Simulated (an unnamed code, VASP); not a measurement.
NbSnTe4: VASP beside the unnamed code

```
CELL_PARAMETERS angstrom
6.62309 0.00000 0.00000
0.00000 6.62309 0.00000
0.00000 0.00000 4.40340
ATOMIC_POSITIONS crystal
Nb 0.50000 0.50000 0.50000
Sn 0.00000 0.00000 0.00000
Te 0.50000 0.50000 0.00000
Te 0.00000 0.50000 0.00000
Te 0.50000 0.00000 0.00000
Te 0.00000 0.00000 0.50000
```

Alike in both runs: task relaxation of cell and atoms; functional PBE; k mesh 4 × 4 × 4; occupations gaussian, width 0.1 eV; no spin polarisation.

|  | VASP | unnamed code |
| --- | --- | --- |
| version | VASP 6.6.1 | unnamed code |
| potentials or method | VASP PAW PBE potentials, release 64 (Nb_sv, Sn_d, Te) | scalar-relativistic, plane waves, PAW |
| plane-wave cutoff (eV) | 600 | 420 |
| valence electrons in the cell | 51 | 91 |

|  | VASP | unnamed code | unnamed code less VASP |
| --- | --- | --- | --- |
| gap on the k mesh at the Fermi level, each at its own relaxed structure (eV) | none | none | - |
| relaxed volume (Å³/atom) | 34.50 | 34.55 | +0.053 |
| relaxed length of the cell vector where the two differ most in proportion (Å) | 6.099 | 6.104 | +0.0049 |

A gap of «none» marks a metal or a gap that the smearing closes. VASP's potentials hold 51 valence electrons a cell and the unnamed code's 91, so a difference there can come from the potentials and not from the codes.

Spin-orbit coupling is off throughout.

Time and hardware:

|  | VASP | unnamed code |
| --- | --- | --- |
| wall time | not given | 157 s |
| run on | 1 core | 1 thread |
| processor | Intel Xeon 6975P-C (Granite Rapids) | Arm Neoverse V2 |
| launch command | `mpirun -np 1 vasp_std > vasp.out` | `dft run input.yaml --threads 1 --pin off --max-ram 2560MiB --backend cpu --events-out ev --progress --plain --runs-dir out` |

Each time is that of a single run on a host shared with other jobs, which can slow it. The unnamed code's time covers its whole relaxation, of 11 steps. The unnamed code was a development build.
